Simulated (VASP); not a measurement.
# W2S3 (R-3m) in VASP: single point with PBE

Aim: the single point of W2S3 with PBE.

Everything below comes from runs of VASP 6.6.1. Logs are shortened: lines on timing, memory, paths and dates and some standing lists are left out, and cuts for length are marked.

## Step 1: The cell of the first run

It takes space group R-3m (No. 166, trigonal). Conventional cell: a = 3.636 Å, b = 3.636 Å, c = 25.284 Å, α = 90.00°, β = 90.00°, γ = 120.00°. Within 3.4 Å of W (site symmetry 3m) lie 6 S at 2.55 to 2.69 Å. S (site symmetry -3m) has 6 W at 2.69 Å and 12 S at 3.64 to 3.77 Å within 3.8 Å. S (site symmetry 3m) has 3 W at 2.55 Å and 3 S at 3.02 Å within 3.4 Å.

## Step 2: Single point, PBE, collinear spin

INCAR reads:

```
SYSTEM = W2S3
PREC = Accurate
ENCUT = 500
EDIFF = 1E-6
ISMEAR = 0
SIGMA = 0.1
LREAL = .False.
LASPH = .True.
NELM = 200
ALGO = Normal
ISIF = 2
LWAVE = .False.
LCHARG = .True.
ISPIN = 2
MAGMOM = 0.23 0.23 0.03 0 0
LORBIT = 11
LMAXMIX = 4
GGA = PE
LELF = .True.
LVHAR = .True.
NBANDS = 35
GGA_COMPAT = .False.
```

KPOINTS reads:

```
Automatic mesh
0
Gamma
  6 6 6
  0 0 0
```

POSCAR reads:

```
W2S3
1.0
    1.8181721071      1.0497221555      8.4281499946
   -1.8181721071      1.0497221555      8.4281499946
    0.0000000000     -2.0994443109      8.4281499946
W S
2 3
Direct
    0.4000000000      0.4000000000      0.4000000000
    0.6000000000      0.6000000000      0.6000000000
    0.0000000000      0.0000000000      0.0000000000
    0.2095000000      0.2095000000      0.2095000000
    0.7905000000      0.7905000000      0.7905000000
```

Potentials or basis: VASP PAW PBE potentials, release 64 (W_sv, S).

Launch:

```bash
$ cat potpaw_PBE.64/W_sv/POTCAR potpaw_PBE.64/S/POTCAR > POTCAR
$ mpirun -np 1 vasp_std > vasp.out
```

OUTCAR:

```text
SYSTEM = W2S3
   PREC = Accurate
   ENCUT = 500
   EDIFF = 1E-6
   ISMEAR = 0
   LREAL = .False.
   LASPH = .True.
   NELM = 200
   ISIF = 2
   ISPIN = 2
   LORBIT = 11
   GGA = PE

 ion  position               nearest neighbor table
   1  0.400  0.400  0.400-   5 2.55   5 2.55   5 2.55   3 2.69   3 2.69   3 2.69
   2  0.600  0.600  0.600-   4 2.55   4 2.55   4 2.55   3 2.69   3 2.69   3 2.69
   3  0.000  0.000  0.000-   2 2.69   2 2.69   1 2.69   1 2.69   2 2.69   1 2.69
   4  0.209  0.209  0.209-   2 2.55   2 2.55   2 2.55
   5  0.791  0.791  0.791-   1 2.55   1 2.55   1 2.55

  LATTYP: Found a trigonal (rhomboedric) cell.
 ALAT       =     8.6856996694
 COS(alpha) =     0.9123624232

  Lattice vectors:

 A1 = (   1.8181721071,   1.0497221555,   8.4281499946)
 A2 = (  -1.8181721071,   1.0497221555,   8.4281499946)
 A3 = (   0.0000000000,  -2.0994443109,   8.4281499946)

Analysis of symmetry for initial positions (statically):
=====================================================================
 Subroutine PRICEL returns:
 Original cell was already a primitive cell.

 Routine SETGRP: Setting up the symmetry group for a
 trigonal (rhombohedral) supercell.

 Subroutine GETGRP returns: Found 12 space group operations
 (whereof 12 operations were pure point group operations)
 out of a pool of 12 trial point group operations.

The static configuration has the point symmetry D_3d.

Analysis of symmetry for dynamics (positions and initial velocities):
=====================================================================
 Subroutine PRICEL returns:
 Original cell was already a primitive cell.

 Routine SETGRP: Setting up the symmetry group for a
 trigonal (rhombohedral) supercell.

 Subroutine GETGRP returns: Found 12 space group operations
 (whereof 12 operations were pure point group operations)
 out of a pool of 12 trial point group operations.

The dynamic configuration has the point symmetry D_3d.

Analysis of structural, dynamic, and magnetic symmetry:
=====================================================================
 Subroutine PRICEL returns:
 Original cell was already a primitive cell.

 Routine SETGRP: Setting up the symmetry group for a
 trigonal (rhombohedral) supercell.

 Subroutine GETGRP returns: Found 12 space group operations
 (whereof 12 operations were pure point group operations)
 out of a pool of 12 trial point group operations.

The overall configuration has the point symmetry D_3d.

 Subroutine INISYM returns: Found 12 space group operations
 (whereof 12 operations are pure point group operations),
 and found     1 'primitive' translations

----------------------------------------------------------------------------------------

                                     Primitive cell

  volume of cell :      96.5146

  direct lattice vectors                    reciprocal lattice vectors
     1.818172107  1.049722156  8.428149995     0.275001469  0.158772172  0.039550000
    -1.818172107  1.049722156  8.428149995    -0.275001469  0.158772172  0.039550000
     0.000000000 -2.099444311  8.428149995     0.000000000 -0.317544344  0.039550000

  length of vectors
     8.685699669  8.685699669  8.685699669     0.319997833  0.319997833  0.319997833

  position of ions in fractional coordinates (direct lattice)
     0.400000000  0.400000000  0.400000000
     0.600000000  0.600000000  0.600000000
     0.000000000  0.000000000  0.000000000
     0.209500000  0.209500000  0.209500000
     0.790500000  0.790500000  0.790500000

  ion indices of the primitive-cell ions
   primitive index   ion index
                 1           1
                 2           2
                 3           3
                 4           4
                 5           5

----------------------------------------------------------------------------------------

 KPOINTS: Automatic mesh

Automatic generation of k-mesh.
 Grid dimensions read from file:
 generate k-points for:    6    6    6

 Generating k-lattice:

  Cartesian coordinates                     Fractional coordinates (reciprocal lattice)
     0.045833578  0.026462029  0.006591667     0.166666667  0.000000000  0.000000000
    -0.045833578  0.026462029  0.006591667     0.000000000  0.166666667  0.000000000
     0.000000000 -0.052924057  0.006591667     0.000000000  0.000000000  0.166666667

  Length of vectors
     0.053332972  0.053332972  0.053332972

  Shift w.r.t. Gamma in fractional coordinates (k-lattice)
     0.000000000  0.000000000  0.000000000

 Subroutine IBZKPT returns following result:
 ===========================================

 Found     32 irreducible k-points:

 Following reciprocal coordinates:
            Coordinates               Weight
  0.000000  0.000000  0.000000      1.000000
  0.166667 -0.000000 -0.000000      6.000000
  0.333333 -0.000000 -0.000000      6.000000
  0.500000  0.000000  0.000000      3.000000
  0.166667  0.166667 -0.000000      6.000000
  0.333333  0.166667  0.000000     12.000000
[... 16 lines left out ...]
  0.500000  0.500000  0.166667      6.000000
 -0.333333  0.500000  0.166667     12.000000
 [... further k-points ...]
   k-points           NKPTS =     32   k-points in BZ     NKDIM =     32   number of bands    NBANDS=     35
   number of dos      NEDOS =    301   number of ions     NIONS =      5
   total plane-waves  NPLWV = 262144
   dimension x,y,z NGX =    64 NGY =   64 NGZ =   64
   dimension x,y,z NGXF=   128 NGYF=  128 NGZF=  128
   ions per type =               2   3
   NGX,Y,Z   is equivalent  to a cutoff of  12.25, 12.25, 12.25 a.u.
   NGXF,Y,Z  is equivalent  to a cutoff of  24.50, 24.50, 24.50 a.u.
 SYSTEM =  W2S3
   PREC   = accura    normal or accurate (medium, high low for compatibility)
   ISTART =      0    job   : 0-new  1-cont  2-samecut
   ICHARG =      2    charge: 1-file 2-atom 10-const
   ISPIN  =      2    spin polarized calculation?
   LNONCOLLINEAR =      F non collinear calculations
   LSORBIT =      F    spin-orbit coupling
   LASPH  =      T    aspherical Exc in radial PAW
   ENCUT  =  500.0 eV  36.75 Ry    6.06 a.u.  15.84 15.84 15.84*2*pi/ulx,y,z
   NELM   =    200;   NELMIN=  2; NELMDL= -5     # of ELM steps
   EDIFF  = 0.1E-05   stopping-criterion for ELM
   LREAL  =      F    real-space projection
   EDIFFG = 0.1E-04   stopping-criterion for IOM
   NSW    =      0    number of steps for IOM
   IBRION =     -1    ionic relax: 0-MD 1-quasi-New 2-CG
   NFREE  =      0    steps in history (QN), initial steepest desc. (CG)
   ISIF   =      2    stress and relaxation
   ISYM   =      2    0-nonsym 1-usesym 2-fastsym
   POTIM  = 0.5000    time-step for ionic-motion
   TEBEG  =    0.0;   TEEND  =   0.0 temperature during run
   PSTRESS=    0.0 pullay stress
   NELECT =      46.0000    total number of electrons
   NUPDOWN=      -1.0000    fix difference up-down
   EMIN   =  10.00;   EMAX   =-10.00  energy-range for DOS
   EFERMI =   0.00;   METHOD = LEGACY
   ISMEAR =     0;   SIGMA  =   0.10  broadening in eV -4-tet -1-fermi 0-gaus
   EFERMI_NEDOS =   21; number of points for ismear=-14 and -15
   IALGO  =     38    algorithm
   IMIX   =      4    mixing-type and parameters
     AMIX     =   0.40;   BMIX     =  1.00
     AMIX_MAG =   1.60;   BMIX_MAG =  1.00
  volume/ion in A,a.u.               =      19.30       130.26
  Fermi-wavevector in a.u.,A,eV,Ry     =   1.278782  2.416547 22.249379  1.635283
  Thomas-Fermi vector in A             =   2.411305
   LORBIT       =     11    0 simple, 1 ext, 2 COOP (PROOUT), +10 PAW based schemes
   GGA     = PE    functional components
   LHFCALC =     F    Hartree Fock is set to
   AEXX    =    0.0000 exact exchange contribution
   IVDW    =     0    specifies the selected vdW correction
   LEPSILON=     F    determine dielectric tensor
   LRPA    =     F    only Hartree local field effects (RPA)
 spin polarized calculation
 Gauss-broadening in eV      SIGMA  =   0.10
  energy-cutoff  :      500.00
  volume of cell :       96.51
 maximum number of plane-waves:      2491
   NGX = 31   NGY = 31   NGZ = 31

 number of electron      46.0000000 magnetization       0.6461477

 Free energy of the ion-electron system (eV)
  ---------------------------------------------------
  ext. energy  EPLUGINS =         0.00000000
  ---------------------------------------------------
  free energy    TOTEN  =       -36.81616673 eV

  energy without entropy =      -36.78783106  energy(sigma->0) =      -36.80199889

 E-fermi :   7.1850     XC(G=0): -10.9675

 val. band max:        7.1690521886   @ k =   0.1667   0.1667  -0.0000
 cond. band min:       7.1881619557   @ k =  -0.3333   0.5000   0.1667
 fundamental gap:      0.0191097672
 Fermi energy:         7.1849678583

 spin component 1

 k-point     1 :       0.0000    0.0000    0.0000
  band No.  band energies     occupation
      1     -67.7161      1.00000
      2     -67.7158      1.00000
      3     -31.8872      1.00000
      4     -31.8872      1.00000
      5     -31.8857      1.00000
      6     -31.8857      1.00000
[... 27 lines left out ...]
     34      14.3742      0.00000
     35      14.3742      0.00000

 k-point     2 :       0.1667   -0.0000   -0.0000
  band No.  band energies     occupation
      1     -67.7156      1.00000
      2     -67.7153      1.00000
      3     -31.9054      1.00000
      4     -31.9037      1.00000
      5     -31.8920      1.00000
      6     -31.8898      1.00000
[... 27 lines left out ...]
     34      13.6857      0.00000
     35      14.7529      0.00000
[... 796 lines left out ...]
     34      14.3868      0.00000
     35      14.9300      0.00000

 k-point    24 :      -0.3333    0.5000    0.1667
  band No.  band energies     occupation
      1     -67.7139      1.00000
      2     -67.7138      1.00000
      3     -31.9506      1.00000
      4     -31.9479      1.00000
      5     -31.9148      1.00000
      6     -31.9118      1.00000
[... 27 lines left out ...]
     34      14.2953      0.00000
     35      14.3584      0.00000

 [... further k-points ...]

 spin component 2

 k-point     1 :       0.0000    0.0000    0.0000
  band No.  band energies     occupation
      1     -67.5971      1.00000
      2     -67.5968      1.00000
      3     -31.7192      1.00000
      4     -31.7192      1.00000
      5     -31.7176      1.00000
      6     -31.7176      1.00000
[... 27 lines left out ...]
     34      14.4449      0.00000
     35      14.4450      0.00000

 k-point     2 :       0.1667   -0.0000   -0.0000
  band No.  band energies     occupation
      1     -67.5966      1.00000
      2     -67.5963      1.00000
      3     -31.7374      1.00000
      4     -31.7356      1.00000
      5     -31.7239      1.00000
      6     -31.7217      1.00000
[... 27 lines left out ...]
     34      13.7375      0.00000
     35      14.8394      0.00000
[... 796 lines left out ...]
     34      14.4519      0.00000
     35      15.0123      0.00000

 k-point    24 :      -0.3333    0.5000    0.1667
  band No.  band energies     occupation
      1     -67.5950      1.00000
      2     -67.5948      1.00000
      3     -31.7825      1.00000
      4     -31.7798      1.00000
      5     -31.7467      1.00000
      6     -31.7437      1.00000
[... 27 lines left out ...]
     34      14.3642      0.00000
     35      14.4340      0.00000

 [... further k-points ...]

------------------------ aborting loop because EDIFF is reached ----------------------------------------

  FORCE on cell =-STRESS in cart. coord.  units (eV):
  Direction    XX          YY          ZZ          XY          YZ          ZX
  --------------------------------------------------------------------------------------
  -------------------------------------------------------------------------------------
  Total      -14.9546211    -14.9546211     -5.7503427      0.0000000     -0.0000000      0.0000000
  in kB     -248.2522170   -248.2522170    -95.4578056      0.0000000     -0.0000000      0.0000000
  external PRESSURE =    -197.3207465 kB  Pullay stress =       0.0000000 kB

 VOLUME and BASIS-vectors are now :
 -----------------------------------------------------------------------------
  energy-cutoff  :      500.00
  volume of cell :       96.51
      direct lattice vectors                 reciprocal lattice vectors
     1.818172107  1.049722156  8.428149995     0.275001469  0.158772172  0.039550000
    -1.818172107  1.049722156  8.428149995    -0.275001469  0.158772172  0.039550000
     0.000000000 -2.099444311  8.428149995     0.000000000 -0.317544344  0.039550000

 POSITION                                       TOTAL-FORCE (eV/Angst)
 -----------------------------------------------------------------------------------
      0.00000      0.00000     10.11378         0.000000      0.000000      1.172132
      0.00000      0.00000     15.17067         0.000000     -0.000000     -1.172132
      0.00000      0.00000      0.00000        -0.000000      0.000000      0.000000
      0.00000      0.00000      5.29709         0.000000      0.000000      2.518141
      0.00000      0.00000     19.98736         0.000000     -0.000000     -2.518141
 -----------------------------------------------------------------------------------
    total drift:                               -0.000000     -0.000000     -0.000000

  FREE ENERGIE OF THE ION-ELECTRON SYSTEM (eV)
  ---------------------------------------------------
  free  energy   TOTEN  =       -36.8161667258 eV

  energy  without entropy=      -36.7878310564  energy(sigma->0) =      -36.80199889

 total charge

# of ion       s       p       d       tot
------------------------------------------
    1        2.282   6.143   3.240  11.664
    2        2.282   6.143   3.240  11.664
    3        1.313   2.329   0.000   3.642
    4        1.361   2.253   0.000   3.614
    5        1.361   2.253   0.000   3.614
--------------------------------------------------
tot          8.599  19.121   6.479  34.199

 magnetization (x)

# of ion       s       p       d       tot
------------------------------------------
    1        0.008   0.002   0.244   0.254
    2        0.008   0.002   0.244   0.254
    3        0.002   0.012   0.000   0.014
    4       -0.000  -0.007   0.000  -0.007
    5       -0.000  -0.007   0.000  -0.007
--------------------------------------------------
tot          0.017   0.002   0.489   0.507
```

Run time: 27 min. Hardware: 1 thread of Oxide Virtual Turin-like, shared host; peak memory 0.77 GiB.

Results:

```yaml
Free_energy: -36.8162 eV
Pressure: -19.7 GPa
Largest_force: 2.518 eV/Å
Net_moment: 0.65 μB per cell
Site_moments: W +0.25; S +0.01, -0.01 (each value once) μB
Valence_electrons_inside_the_program's_atomic_spheres: W 11.66; S 3.64, 3.61 (each value once)
```

Forces on the atoms (eV/Å):
```
W    0.000  0.000  1.172
W    0.000  0.000 -1.172
S    0.000  0.000  0.000
S    0.000  0.000  2.518
S    0.000  0.000 -2.518
```

Levels at points of the mesh, in eV from the Fermi level:
Spin up:
```tsv
k point	band 19	band 20	band 21	band 22	band 23	band 24	band 25	band 26	band 27	band 28
(0.00, 0.00, 0.00)	-1.85	-1.71	-1.01	-1.01	-0.77	-0.47	-0.47	0.40	0.94	0.94
(0.50, 0.00, 0.00)	-2.57	-2.54	-1.91	-0.84	0.59	0.65	0.88	0.91	0.98	1.41
(0.50, 0.50, 0.00)	-3.36	-3.19	-1.48	-0.85	0.58	0.70	0.89	0.93	1.38	1.53
(0.50, 0.50, 0.50)	-2.20	-2.20	-1.07	-1.07	-0.38	-0.38	-0.27	0.07	1.66	1.66
```
Spin down:
```
           k point  band 18  band 19  band 20  band 21  band 22  band 23  band 24  band 25  band 26  band 27
(0.00, 0.00, 0.00)    -1.83    -1.83    -1.66    -0.79    -0.79    -0.64    -0.24    -0.24     0.52     1.02
(0.50, 0.00, 0.00)    -3.49    -2.55    -2.48    -1.76    -0.69     0.84     0.85     1.09     1.12     1.15
(0.50, 0.50, 0.00)    -3.38    -3.34    -3.13    -1.38    -0.66     0.83     0.95     1.11     1.14     1.52
(0.50, 0.50, 0.50)    -3.39    -2.19    -2.19    -0.86    -0.86    -0.17    -0.15    -0.15     0.23     1.74
```

Caveat: the stress differs along the axes, from -25 to -10 GPa; a moment this small can come from the mesh or the smearing; spin-orbit coupling is left out, which moves the levels of the heavy elements; forces of over 1 eV/Å act on the atoms, so gaps and moduli don't describe the material at rest.
